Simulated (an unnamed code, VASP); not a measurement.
TiC in VASP and in the unnamed code

```xyz
2
Lattice="0.0000 2.1657 2.1657 2.1657 0.0000 2.1657 2.1657 2.1657 0.0000" Properties=species:S:1:pos:R:3 pbc="T T T"
Ti    0.0000    0.0000    0.0000
C     2.1657    2.1657    2.1657
```

Alike in both runs: task relaxation of cell and atoms; functional PBE; k mesh 16 × 16 × 16; occupations gaussian, width 0.1 eV; no spin polarisation.

```csv
,VASP,unnamed code
version,VASP 6.6.1,unnamed code
potentials or method,"VASP PAW PBE potentials, release 64 (Ti_sv, C)","scalar-relativistic, plane waves, PAW"
plane-wave cutoff (eV),600,420
valence electrons in the cell,16,16
```

|  | VASP | unnamed code | unnamed code less VASP |
| --- | --- | --- | --- |
| gap on the k mesh at the Fermi level, each at its own relaxed structure (eV) | none | none | - |
| relaxed volume (Å³/atom) | 10.17 | 10.17 | -0.004 |
| relaxed length of the cell vector where the two differ most in proportion (Å) | 3.064 | 3.064 | -0.0004 |

A gap of «none» marks a metal or a gap that the smearing closes.

Cost of the runs:

|  | VASP | unnamed code |
| --- | --- | --- |
| wall time | not given | 4.3 s |
| run on | 1 core | 2 threads |
| processor | Intel Xeon Platinum 8259CL (Skylake/Cascade Lake) | Intel Xeon Platinum 8488C (Sapphire Rapids) |
| launch command | `mpirun -np 1 vasp_std > vasp.out` | `dft run input.yaml --threads 2 --pin off --max-ram 5120MiB --backend cpu --events-out ev --progress --plain --runs-dir out` |

Each run was timed once on a host shared with other jobs, which can slow it. The unnamed code's time covers its whole relaxation, of 4 steps. The unnamed code was a development build. These times show the scale of the cost.
